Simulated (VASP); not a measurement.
# BP (P6_3/mmc) in VASP: a series of runs, part 2 of 2

VASP 6.6.1. The steps go on from the part before.

## (3) G0W0 quasiparticle levels, PBEsol

POSCAR

```
BP
1.0
    3.2039354990      0.0000000000      0.0000000000
   -1.6019677495      2.7746895342      0.0000000000
    0.0000000000      0.0000000000      8.4666280158
B P
2 2
Direct
    0.3333333333      0.6666666667      0.2500000000
    0.6666666667      0.3333333333      0.7500000000
    0.6666666667      0.3333333333      0.2500000000
    0.3333333333      0.6666666667      0.7500000000
```

INCAR.step1

```
ALGO = Normal
EDIFF = 1E-8
ENCUT = 500
GGA = PS
ISMEAR = 0
LASPH = T
LCHARG = F
LREAL = F
LWAVE = T
NELM = 80
PREC = Accurate
SIGMA = 0.01
```

INCAR.step2

```
ALGO = Exact
EDIFF = 1E-8
ENCUT = 500
GGA = PS
ISMEAR = 0
ISTART = 1
LASPH = T
LCHARG = F
LOPTICS = T
LREAL = F
LWAVE = T
NBANDS = 205
NELM = 1
PREC = Accurate
SIGMA = 0.01
```

INCAR.step3

```
ALGO = EVGW0
EDIFF = 1E-8
ENCUT = 500
ENCUTGW = 60.0
GGA = PS
ISMEAR = 0
ISTART = 1
LASPH = T
LCHARG = F
LREAL = F
LWAVE = F
NBANDS = 205
NBANDSGW = 16
NELMGW = 1
NOMEGA = 48
PREC = Accurate
PRECFOCK = Fast
SIGMA = 0.01
```

KPOINTS

```
k-points
0
Gamma
  6 6 2
```

Potentials or basis: VASP PAW PBE potentials, release 64 (B_GW, P_GW).

The run is started by

```sh
cat potpaw_PBE.64/B_GW/POTCAR potpaw_PBE.64/P_GW/POTCAR > POTCAR
cp INCAR.step1 INCAR
mpirun -np 1 vasp_std > vasp.out
cp INCAR.step2 INCAR
mpirun -np 1 vasp_std > vasp.out
cp INCAR.step3 INCAR
mpirun -np 1 vasp_std > vasp.out
```

OUTCAR:

```text
EDIFF = 1E-8
   ENCUT = 500
   ENCUTGW = 60.0
   GGA = PS
   ISMEAR = 0
   ISTART = 1
   LASPH = T
   LREAL = F
   NELMGW = 1
   PREC = Accurate
   PRECFOCK = Fast

 ion  position               nearest neighbor table
   1  0.333  0.667  0.250-   3 1.85   3 1.85   3 1.85
   2  0.667  0.333  0.750-   4 1.85   4 1.85   4 1.85
   3  0.667  0.333  0.250-   1 1.85   1 1.85   1 1.85
   4  0.333  0.667  0.750-   2 1.85   2 1.85   2 1.85

  LATTYP: Found a hexagonal cell.
 ALAT       =     3.2039354990
 C/A-ratio  =     2.6425713060

  Lattice vectors:

 A1 = (   3.2039354990,   0.0000000000,   0.0000000000)
 A2 = (  -1.6019677495,   2.7746895342,   0.0000000000)
 A3 = (   0.0000000000,   0.0000000000,   8.4666280158)

Analysis of symmetry for initial positions (statically):
=====================================================================
 Subroutine PRICEL returns:
 Original cell was already a primitive cell.

 Routine SETGRP: Setting up the symmetry group for a
 hexagonal supercell.

 Subroutine GETGRP returns: Found 24 space group operations
 (whereof 12 operations were pure point group operations)
 out of a pool of 24 trial point group operations.

The static configuration has the point symmetry D_3d.
 The point group associated with its full space group is D_6h.

Analysis of symmetry for dynamics (positions and initial velocities):
=====================================================================
 Subroutine PRICEL returns:
 Original cell was already a primitive cell.

 Routine SETGRP: Setting up the symmetry group for a
[... 94 lines left out ...]
   ISPIN  =      1    spin polarized calculation?
   LNONCOLLINEAR =      F non collinear calculations
   LSORBIT =      F    spin-orbit coupling
   LASPH  =      T    aspherical Exc in radial PAW
   ENCUT  =  500.0 eV  36.75 Ry    6.06 a.u.   5.84  5.84 15.44*2*pi/ulx,y,z
   NELM   =     60;   NELMIN=  2; NELMDL=  0     # of ELM steps
   EDIFF  = 0.1E-07   stopping-criterion for ELM
   LREAL  =      F    real-space projection
   EDIFFG = 0.1E-06   stopping-criterion for IOM
   NSW    =      0    number of steps for IOM
   IBRION =     -1    ionic relax: 0-MD 1-quasi-New 2-CG
   NFREE  =      0    steps in history (QN), initial steepest desc. (CG)
   ISIF   =      0    stress and relaxation
   ISYM   =      3    0-nonsym 1-usesym 2-fastsym
   POTIM  = 0.5000    time-step for ionic-motion
   TEBEG  =    0.0;   TEEND  =   0.0 temperature during run
   PSTRESS=    0.0 pullay stress
   NELECT =      16.0000    total number of electrons
   NUPDOWN=      -1.0000    fix difference up-down
   EMIN   =  10.00;   EMAX   =-10.00  energy-range for DOS
   EFERMI =   0.00;   METHOD = LEGACY
   ISMEAR =     0;   SIGMA  =   0.01  broadening in eV -4-tet -1-fermi 0-gaus
   EFERMI_NEDOS =   21; number of points for ismear=-14 and -15
   IALGO  =     38    algorithm
   IMIX   =      4    mixing-type and parameters
     AMIX     =   0.40;   BMIX     =  1.00
     AMIX_MAG =   1.60;   BMIX_MAG =  1.00
  volume/ion in A,a.u.               =      18.82       126.98
  Fermi-wavevector in a.u.,A,eV,Ry     =   0.977039  1.846336 12.988195  0.954605
  Thomas-Fermi vector in A             =   2.107705
   LORBIT       =      0    0 simple, 1 ext, 2 COOP (PROOUT), +10 PAW based schemes
   GGA     = PS    functional components
   LHFCALC =     T    Hartree Fock is set to
   PRECFOCK=fast      Normal, Fast or Accurate (Low or Medium for compatibility)
   ENCUT4O =  -1.0   cutoff for four orbital integrals eV
   NKREDX  =     1    reduce k-point grid by
   NKREDY  =     1    reduce k-point grid by
   NKREDZ  =     1    reduce k-point grid by
   AEXX    =    1.0000 exact exchange contribution
   HFSCREEN=    0.0000 screening length (either q_TF or 0.3 A-1)
   HFSCREENC=   0.0000 screening length for correlation (either q_TF or 0.3 A-1)
   ENCUTFOCK=  -1.0 apply spherical cutoff to Coloumb kernel
   IVDW    =     0    specifies the selected vdW correction
   LEPSILON=     F    determine dielectric tensor
   LRPA    =     F    only Hartree local field effects (RPA)
   LRPAFORCE           =     F    calculate RPA forces
   ENCUTGW             =  60.0    cutoff for response function in eV
   ENCUTGWSOFT         =  48.0    soft cutoff for Coulomb kernel in GW response function in eV
   ENCUTLF             =  -1.0    cutoff for local field effects
   NELMGW              =     1    number of iterations in solving QP/BSE equation
   NELMHF              =     1    number of iterations in the inner HF iteration
   NKREDLFX            =     1    NKREDLFY  =   1   NKREDLFZ  =   1
 non-spin polarized calculation
 Gauss-broadening in eV      SIGMA  =   0.01
  energy-cutoff  :      500.00
  volume of cell :       75.27
 maximum number of plane-waves:      1920
 NGX is ok and might be reduce to    24
  NGX = 14; NGY = 14; NGZ = 36
   NGX = 11   NGY = 11   NGZ = 31
 maximum number of plane-waves:        90
 NGX is ok and might be reduce to    10

 QP shifts <psi_nk| G(iteration)W_0 |psi_nk>: iteration 1
 for sc-GW calculations column KS-energies equals QP-energies in previous step
 and V_xc(KS)=  KS-energies - (<T + V_ion + V_H > + <T+V_H+V_ion>^1  + <V_x>^1)

 k-point   1 :       0.0000    0.0000    0.0000
  band No.  KS-energies  QP-energies   sigma(KS)   V_xc(KS)     V^pw_x(r,r')   Z            occupation Imag(sigma)

      1     -11.5270     -11.8097     -12.6524     -12.2168     -20.2037       0.6491       2.0000       1.5310
      2     -11.3979     -11.6666     -12.7719     -12.3558     -20.2857       0.6457       2.0000       1.4746
      3      -2.5369      -2.9203     -10.3083      -9.7541     -13.8208       0.6919       2.0000       0.6116
      4      -1.3015      -1.5972     -11.2866     -10.8510     -14.2775       0.6788       2.0000       0.3600
      5       0.6081       0.4009     -13.7738     -13.4896     -16.1324       0.7292       2.0000       0.1852
      6       0.6081       0.4009     -13.7738     -13.4896     -16.1324       0.7292       2.0000       0.1852
[... 255 lines left out ...]
      2      -7.9917      -8.3118     -13.2934     -12.8430     -19.1676       0.7107       2.0000       1.0224
      3      -5.6429      -6.0698     -13.2501     -12.6238     -18.3060       0.6816       2.0000       0.6088
      4      -5.6429      -6.0698     -13.2501     -12.6238     -18.3060       0.6816       2.0000       0.6088
      5      -4.0830      -4.4275     -12.5385     -12.0418     -16.3568       0.6935       2.0000       0.4524
      6      -4.0830      -4.4275     -12.5385     -12.0418     -16.3568       0.6935       2.0000       0.4524
[... 8 lines left out ...]
     15      10.9225      11.6363     -10.3537     -11.2533      -5.2713       0.7934       0.0000      -0.4065
     16      10.9225      11.6363     -10.3537     -11.2533      -5.2713       0.7934       0.0000      -0.4065
```

OUTCAR.step1:

```text
EDIFF = 1E-8
   ENCUT = 500
   GGA = PS
   ISMEAR = 0
[... 429 lines left out ...]
     -0.00000      1.84979      2.11666         0.000000     -0.000000      0.000000
      1.60197      0.92490      6.34997         0.000000      0.000000      0.000000
      1.60197      0.92490      2.11666        -0.000000     -0.000000      0.000000
     -0.00000      1.84979      6.34997        -0.000000      0.000000      0.000000
 -----------------------------------------------------------------------------------
    total drift:                               -0.000000      0.000000     -0.000000

  FREE ENERGIE OF THE ION-ELECTRON SYSTEM (eV)
  ---------------------------------------------------
  free  energy   TOTEN  =       -25.4377057160 eV

  energy  without entropy=      -25.4377057160  energy(sigma->0) =      -25.43770572
```

OUTCAR.step2:

```text
EDIFF = 1E-8
   ENCUT = 500
   GGA = PS
   ISMEAR = 0
[... 876 lines left out ...]
  --------------------------------------------------------------------------------------------------------------
     0.00000    27.30048    27.30048     6.79634     0.00000    -0.00000    -0.00000
     1.39429    -6.02969    -6.02969     1.61041     0.00000    -0.00000    -0.00000
     2.78858    -2.61046    -2.61046     3.40630    -0.00000    -0.00000    -0.00000
     4.18288     2.10373     2.10373     4.05809     0.00000    -0.00000    -0.00000
     5.57717    10.66416    10.66416     5.79982     0.00000    -0.00000    -0.00000
     6.97146    -8.86230    -8.86230     5.67866    -0.00000    -0.00000    -0.00000
[... 92 lines left out ...]
   136.64064     0.98394     0.98394     0.98419    -0.00000     0.00000     0.00000
   138.03493     0.98428     0.98428     0.98453    -0.00000     0.00000     0.00000
```

It took 19 min on 1 thread of Intel Xeon 8259CL, shared host; peak memory 1.4 GiB.

Results:

| Quantity | Value |
| --- | --- |
| Quasiparticle gap | 1.28 eV |
| Least direct quasiparticle gap | 1.28 eV |
| Band gap of the starting levels on the mesh | 0.83 eV |
| Least direct gap of the starting levels on the mesh | 0.83 eV |

Caveat: the k points lie up to 0.38 Å⁻¹ apart; bands, screening cutoff and mesh are small and nothing is extrapolated, so the quasiparticle values aren't converged.
